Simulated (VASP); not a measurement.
# Fe (Im-3m) in VASP: further runs

Fe is run at these levels: PBE; tasks: single point.

Everything below comes from runs of VASP 6.6.1. Logs are shortened: lines on timing, memory, paths and dates and some standing lists are left out, and cuts for length are marked.

## 1. The cell of the first run

The structure is cubic, space group Im-3m (No. 229). The conventional cell has a = 2.831 Å, b = 2.831 Å, c = 2.831 Å, α = 90.00°, β = 90.00°, γ = 90.00°. Within 3.2 Å of Fe (site symmetry m-3m) lie 14 Fe at 2.45 to 2.83 Å.

## 2. Single point, PBE, collinear spin, ferromagnetic start

Input file INCAR:

```
PREC = Accurate
ENCUT = 600
EDIFF = 1E-6
ISMEAR = 0
SIGMA = 0.1
LREAL = False
LASPH = True
NELM = 200
ALGO = Normal
ISIF = 2
LWAVE = False
LCHARG = False
ISPIN = 2
MAGMOM = 2.25
LORBIT = 11
LMAXMIX = 4
GGA = PE
NBANDS = 14
GGA_COMPAT = False
```

Input file KPOINTS:

```
Automatic mesh
0
Gamma
  20 20 20
```

Input file POSCAR:

```
Fe
1.0
   -1.4157143767      1.4157143767      1.4157143767
    1.4157143767     -1.4157143767      1.4157143767
    1.4157143767      1.4157143767     -1.4157143767
Fe
1
Direct
    0.0000000000      0.0000000000      0.0000000000
```

Potentials or basis: VASP PAW PBE potentials, release 64 (Fe).

Launch:

```
$ cat potpaw_PBE.64/Fe/POTCAR > POTCAR
$ mpirun -np 1 vasp_std > vasp.out
```

OUTCAR:

```text
PREC = Accurate
   ENCUT = 600
   EDIFF = 1E-6
   ISMEAR = 0
   LREAL = False
   LASPH = True
   NELM = 200
   ISIF = 2
   ISPIN = 2
   LORBIT = 11
   GGA = PE

 ion  position               nearest neighbor table
   1  0.000  0.000  0.000-

  LATTYP: Found a body centered cubic cell.
 ALAT       =     2.8314287534

  Lattice vectors:

 A1 = (  -1.4157143767,   1.4157143767,   1.4157143767)
 A2 = (   1.4157143767,  -1.4157143767,   1.4157143767)
 A3 = (   1.4157143767,   1.4157143767,  -1.4157143767)

Analysis of symmetry for initial positions (statically):
=====================================================================
 Subroutine PRICEL returns:
 Original cell was already a primitive cell.

 Routine SETGRP: Setting up the symmetry group for a
 body centered cubic supercell.

 Subroutine GETGRP returns: Found 48 space group operations
 (whereof 48 operations were pure point group operations)
 out of a pool of 48 trial point group operations.

The static configuration has the point symmetry O_h .

Analysis of symmetry for dynamics (positions and initial velocities):
=====================================================================
 Subroutine PRICEL returns:
 Original cell was already a primitive cell.

 Routine SETGRP: Setting up the symmetry group for a
 body centered cubic supercell.

 Subroutine GETGRP returns: Found 48 space group operations
 (whereof 48 operations were pure point group operations)
 out of a pool of 48 trial point group operations.

The dynamic configuration has the point symmetry O_h .

Analysis of structural, dynamic, and magnetic symmetry:
=====================================================================
 Subroutine PRICEL returns:
 Original cell was already a primitive cell.

 Routine SETGRP: Setting up the symmetry group for a
 body centered cubic supercell.

 Subroutine GETGRP returns: Found 48 space group operations
 (whereof 48 operations were pure point group operations)
 out of a pool of 48 trial point group operations.

The overall configuration has the point symmetry O_h .

 Subroutine INISYM returns: Found 48 space group operations
 (whereof 48 operations are pure point group operations),
 and found     1 'primitive' translations

----------------------------------------------------------------------------------------

                                     Primitive cell

  volume of cell :      11.3498

  direct lattice vectors                    reciprocal lattice vectors
    -1.415714377  1.415714377  1.415714377     0.000000000  0.353178585  0.353178585
     1.415714377 -1.415714377  1.415714377     0.353178585  0.000000000  0.353178585
     1.415714377  1.415714377 -1.415714377     0.353178585  0.353178585  0.000000000

  length of vectors
     2.452089229  2.452089229  2.452089229     0.499469945  0.499469945  0.499469945

  position of ions in fractional coordinates (direct lattice)
     0.000000000  0.000000000  0.000000000

  ion indices of the primitive-cell ions
   primitive index   ion index
                 1           1

----------------------------------------------------------------------------------------

 KPOINTS: Automatic mesh

Automatic generation of k-mesh.
 Grid dimensions read from file:
 generate k-points for:   20   20   20

 Generating k-lattice:

  Cartesian coordinates                     Fractional coordinates (reciprocal lattice)
     0.000000000  0.017658929  0.017658929     0.050000000  0.000000000  0.000000000
     0.017658929  0.000000000  0.017658929     0.000000000  0.050000000  0.000000000
     0.017658929  0.017658929  0.000000000     0.000000000  0.000000000  0.050000000

  Length of vectors
     0.024973497  0.024973497  0.024973497

  Shift w.r.t. Gamma in fractional coordinates (k-lattice)
     0.000000000  0.000000000  0.000000000

 Subroutine IBZKPT returns following result:
 ===========================================

 Found    256 irreducible k-points:

 Following reciprocal coordinates:
            Coordinates               Weight
  0.000000  0.000000  0.000000      1.000000
  0.050000  0.000000  0.000000     12.000000
  0.100000  0.000000  0.000000     12.000000
  0.150000  0.000000  0.000000     12.000000
  0.200000  0.000000  0.000000     12.000000
  0.250000  0.000000  0.000000     12.000000
[... 16 lines left out ...]
  0.200000  0.100000  0.000000     48.000000
  0.250000  0.100000  0.000000     48.000000
 [... further k-points ...]
   k-points           NKPTS =    256   k-points in BZ     NKDIM =    256   number of bands    NBANDS=     14
   number of dos      NEDOS =    301   number of ions     NIONS =      1
   total plane-waves  NPLWV =   8000
   dimension x,y,z NGX =    20 NGY =   20 NGZ =   20
   dimension x,y,z NGXF=    40 NGYF=   40 NGZF=   40
   ions per type =               1
   NGX,Y,Z   is equivalent  to a cutoff of  13.56, 13.56, 13.56 a.u.
   NGXF,Y,Z  is equivalent  to a cutoff of  27.12, 27.12, 27.12 a.u.
 SYSTEM =  unknown system
   PREC   = accura    normal or accurate (medium, high low for compatibility)
   ISTART =      0    job   : 0-new  1-cont  2-samecut
   ICHARG =      2    charge: 1-file 2-atom 10-const
   ISPIN  =      2    spin polarized calculation?
   LNONCOLLINEAR =      F non collinear calculations
   LSORBIT =      F    spin-orbit coupling
   LASPH  =      T    aspherical Exc in radial PAW
   ENCUT  =  600.0 eV  44.10 Ry    6.64 a.u.   4.90  4.90  4.90*2*pi/ulx,y,z
   NELM   =    200;   NELMIN=  2; NELMDL= -5     # of ELM steps
   EDIFF  = 0.1E-05   stopping-criterion for ELM
   LREAL  =      F    real-space projection
   EDIFFG = 0.1E-04   stopping-criterion for IOM
   NSW    =      0    number of steps for IOM
   IBRION =     -1    ionic relax: 0-MD 1-quasi-New 2-CG
   NFREE  =      0    steps in history (QN), initial steepest desc. (CG)
   ISIF   =      2    stress and relaxation
   ISYM   =      2    0-nonsym 1-usesym 2-fastsym
   POTIM  = 0.5000    time-step for ionic-motion
   TEBEG  =    0.0;   TEEND  =   0.0 temperature during run
   PSTRESS=    0.0 pullay stress
   NELECT =       8.0000    total number of electrons
   NUPDOWN=      -1.0000    fix difference up-down
   EMIN   =  10.00;   EMAX   =-10.00  energy-range for DOS
   EFERMI =   0.00;   METHOD = LEGACY
   ISMEAR =     0;   SIGMA  =   0.10  broadening in eV -4-tet -1-fermi 0-gaus
   EFERMI_NEDOS =   21; number of points for ismear=-14 and -15
   IALGO  =     38    algorithm
   IMIX   =      4    mixing-type and parameters
     AMIX     =   0.40;   BMIX     =  1.00
     AMIX_MAG =   1.60;   BMIX_MAG =  1.00
  volume/ion in A,a.u.               =      11.35        76.59
  Fermi-wavevector in a.u.,A,eV,Ry     =   1.456943  2.753223 28.880849  2.122683
  Thomas-Fermi vector in A             =   2.573802
   LORBIT       =     11    0 simple, 1 ext, 2 COOP (PROOUT), +10 PAW based schemes
   GGA     = PE    functional components
   LHFCALC =     F    Hartree Fock is set to
   AEXX    =    0.0000 exact exchange contribution
   IVDW    =     0    specifies the selected vdW correction
   LEPSILON=     F    determine dielectric tensor
   LRPA    =     F    only Hartree local field effects (RPA)
 spin polarized calculation
 Gauss-broadening in eV      SIGMA  =   0.10
  energy-cutoff  :      600.00
  volume of cell :       11.35
 maximum number of plane-waves:       394
   NGX =  9   NGY =  9   NGZ =  9

 number of electron       8.0000006 magnetization       2.1957504

 Free energy of the ion-electron system (eV)
  ---------------------------------------------------
  ext. energy  EPLUGINS =         0.00000000
  ---------------------------------------------------
  free energy    TOTEN  =        -8.24473841 eV

  energy without entropy =       -8.23940982  energy(sigma->0) =       -8.24207412

 E-fermi :   5.8294     XC(G=0): -13.1224

 val. band max:        5.8281372859   @ k =  -0.4500  -0.4500   0.3000
 cond. band min:       5.8315346489   @ k =  -0.4000   0.5000   0.1500
 fundamental gap:      0.0033973630
 Fermi energy:         5.8293534148

 spin component 1

 k-point     1 :       0.0000    0.0000    0.0000
  band No.  band energies     occupation
      1      -2.6053      1.00000
      2       3.5231      1.00000
      3       3.5231      1.00000
      4       3.5231      1.00000
      5       4.7358      1.00000
      6       4.7358      1.00000
      7      30.8652      0.00000
      8      30.8652      0.00000
      9      30.8652      0.00000
     10      35.9545      0.00000
     11      35.9545      0.00000
     12      38.2592      0.00000
     13      38.2592      0.00000
     14      38.2592      0.00000
[... 375 lines left out ...]
 k-point    24 :       0.2500    0.1000    0.0000
  band No.  band energies     occupation
      1       0.5518      1.00000
      2       2.8063      1.00000
      3       3.2637      1.00000
      4       4.5678      1.00000
      5       4.9350      1.00000
      6       5.5410      0.99998
      7      19.5296      0.00000
      8      24.0136      0.00000
      9      27.4962      0.00000
     10      30.9531      0.00000
     11      35.3649      0.00000
     12      36.8508      0.00000
     13      42.5464      0.00000
     14      44.6225      0.00000

 [... further k-points ...]

 spin component 2

 k-point     1 :       0.0000    0.0000    0.0000
  band No.  band energies     occupation
      1      -2.4371      1.00000
      2       5.4376      1.00000
      3       5.4378      1.00000
      4       5.4378      1.00000
      5       7.4934      0.00000
      6       7.4935      0.00000
      7      30.6138      0.00000
      8      30.6138      0.00000
      9      30.6138      0.00000
     10      36.1506      0.00000
     11      36.1506      0.00000
     12      38.9182      0.00000
     13      38.9182      0.00000
     14      38.9182      0.00000
[... 375 lines left out ...]
 k-point    24 :       0.2500    0.1000    0.0000
  band No.  band energies     occupation
      1       0.9877      1.00000
      2       4.5740      1.00000
      3       4.8785      1.00000
      4       7.0867      0.00000
      5       7.5013      0.00000
      6       7.7507      0.00000
      7      20.2816      0.00000
      8      24.4144      0.00000
      9      28.0656      0.00000
     10      31.1764      0.00000
     11      35.8634      0.00000
     12      37.1853      0.00000
     13      42.7735      0.00000
     14      45.0766      0.00000

 [... further k-points ...]
[... 5 lines left out ...]
  --------------------------------------------------------------------------------------
  -------------------------------------------------------------------------------------
  Total        0.0078063      0.0078063      0.0078063     -0.0000000      0.0000000      0.0000000
  in kB        1.1019622      1.1019622      1.1019622     -0.0000000      0.0000000      0.0000000
  external PRESSURE =       1.1019622 kB  Pullay stress =       0.0000000 kB

 VOLUME and BASIS-vectors are now :
 -----------------------------------------------------------------------------
  energy-cutoff  :      600.00
  volume of cell :       11.35
      direct lattice vectors                 reciprocal lattice vectors
    -1.415714377  1.415714377  1.415714377     0.000000000  0.353178585  0.353178585
     1.415714377 -1.415714377  1.415714377     0.353178585  0.000000000  0.353178585
     1.415714377  1.415714377 -1.415714377     0.353178585  0.353178585  0.000000000

 POSITION                                       TOTAL-FORCE (eV/Angst)
 -----------------------------------------------------------------------------------
      0.00000      0.00000      0.00000         0.000000     -0.000000      0.000000
 -----------------------------------------------------------------------------------
    total drift:                                0.000000     -0.000000      0.000000

  FREE ENERGIE OF THE ION-ELECTRON SYSTEM (eV)
  ---------------------------------------------------
  free  energy   TOTEN  =        -8.2447384087 eV

  energy  without entropy=       -8.2394098247  energy(sigma->0) =       -8.24207412

 total charge

# of ion       s       p       d       tot
------------------------------------------
    1        0.488   0.543   6.240   7.270

 magnetization (x)

# of ion       s       p       d       tot
------------------------------------------
    1       -0.013  -0.056   2.261   2.192
```

It took 75 s on 1 thread of Intel Xeon (Emerald Rapids), shared host; peak memory 0.19 GiB.

Results:

- Free energy: -8.2447 eV
- Pressure: 0.1 GPa
- Net moment: 2.20 μB per cell
- Site moments: Fe +2.19 μB
- Valence electrons inside the program's atomic spheres: Fe 7.27

## 3. Single point, PBE, collinear spin, ferromagnetic start

This run uses another cell than the first one, of 10.86 Å³/atom.

Input file INCAR:

```
  PREC = Accurate
  ENCUT = 600
  EDIFF = 1E-6
  ISMEAR = 0
  SIGMA = 0.1
  LREAL = False
  LASPH = True
  NELM = 200
  ALGO = Normal
  ISIF = 2
  LWAVE = False
  LCHARG = False
  ISPIN = 2
  MAGMOM = 2.5
  LORBIT = 11
  LMAXMIX = 4
  GGA = PE
  NBANDS = 14
  GGA_COMPAT = False
```

Input file KPOINTS:

```
Automatic mesh
0
Gamma
  8 8 8
```

Input file POSCAR:

```
Fe
1.0
   -1.3950000000      1.3950000000      1.3950000000
    1.3950000000     -1.3950000000      1.3950000000
    1.3950000000      1.3950000000     -1.3950000000
Fe
1
Direct
    0.0000000000      0.0000000000      0.0000000000
```

Potentials or basis: VASP PAW PBE potentials, release 64 (Fe).

Launch:

```
$ cat potpaw_PBE.64/Fe/POTCAR > POTCAR
$ mpirun -np 1 vasp_std > vasp.out
```

Run time: 14 s. Hardware: 1 thread of Intel Xeon 8481C, shared host; peak memory 0.14 GiB.

It converged, with:

```
Free energy                                           : -8.2212 eV
Pressure                                              : 7.4 GPa
Band gap on the k mesh                                : zero (filled and empty bands overlap)
Net moment                                            : 2.00 μB per cell
Site moments                                          : Fe +1.99 μB
Valence electrons inside the program's atomic spheres : Fe 7.37
```

Levels at points of the mesh, in eV from the Fermi level:
Spin up:
```csv
k point,band 1,band 2,band 3,band 4,band 5,band 6,band 7,band 8,band 9,band 10
"(0.00, 0.00, 0.00)",-8.73,-2.36,-2.36,-2.36,-1.10,-1.10,25.44,25.44,25.44,30.81
"(0.50, 0.00, 0.00)",-5.17,-3.53,-1.01,-0.89,0.48,0.52,7.78,18.72,20.95,24.17
"(0.50, 0.50, 0.50)",-5.14,-5.14,0.23,0.23,0.23,10.25,10.25,10.25,16.10,16.10
```
Spin down:
| k point | band 1 | band 2 | band 3 | band 4 | band 5 | band 6 |
| --- | --- | --- | --- | --- | --- | --- |
| (0.00, 0.00, 0.00) | -8.58 | -0.67 | -0.67 | -0.67 | 1.54 | 1.54 |
| (0.50, 0.00, 0.00) | -4.01 | -2.02 | 0.58 | 1.38 | 1.81 | 2.50 |
| (0.50, 0.50, 0.50) | -3.41 | -3.41 | 2.18 | 2.18 | 2.18 | 10.47 |

Caveat: the k points lie up to 0.40 Å⁻¹ apart, too coarse for converged energies and pressures of a metal.

The gap in the log of VASP goes by the Fermi energy; the results here count the filled bands.